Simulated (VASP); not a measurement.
A run of VASP 6.6.1 is set up as follows.

Contents of INCAR:

```
PREC = Accurate
ENCUT = 600
EDIFF = 1E-6
ISMEAR = 0
SIGMA = 0.02
LREAL = False
LASPH = True
NELM = 120
ALGO = Normal
ISIF = 2
LWAVE = False
LCHARG = False
NBANDS = 46
GGA_COMPAT = False
```

Contents of KPOINTS:

```
Automatic mesh
0
Gamma
  6 6 8
```

POSCAR

```
ZnO
1.0
    5.4400354628      0.0000000000      0.0000000000
    0.0000000000      5.4400354628      0.0000000000
    0.0000000000      0.0000000000      3.2041051880
Zn O
4 4
Direct
    0.1822041951      0.1822041951      0.5000000000
    0.8177958049      0.8177958049      0.5000000000
    0.6822041951      0.3177958049      0.0000000000
    0.3177958049      0.6822041951      0.0000000000
    0.8179014246      0.1820985754      0.5000000000
    0.1820985754      0.8179014246      0.5000000000
    0.6820985754      0.6820985754      0.0000000000
    0.3179014246      0.3179014246      0.0000000000
```

Potentials or basis: VASP PAW LDA potentials, release 64 (Zn, O).

Launch:

```console
$ cat potpaw_LDA.64/Zn/POTCAR potpaw_LDA.64/O/POTCAR > POTCAR
$ mpirun -np 1 vasp_std > vasp.out
```

(1) Estimate the pressure.

(2) What does it give for the band gap on the k mesh?

Results:

(1) 1.0 GPa.

(2) 0.79 eV.

Caveat: semilocal functionals underestimate gaps, and a narrow one can read as zero.

Cost: the LDA single point behind this (8 atoms in its input) took 9.3 min (wall time) on one MPI rank of virtual AMD Turin. The host was shared, so the time is rough.
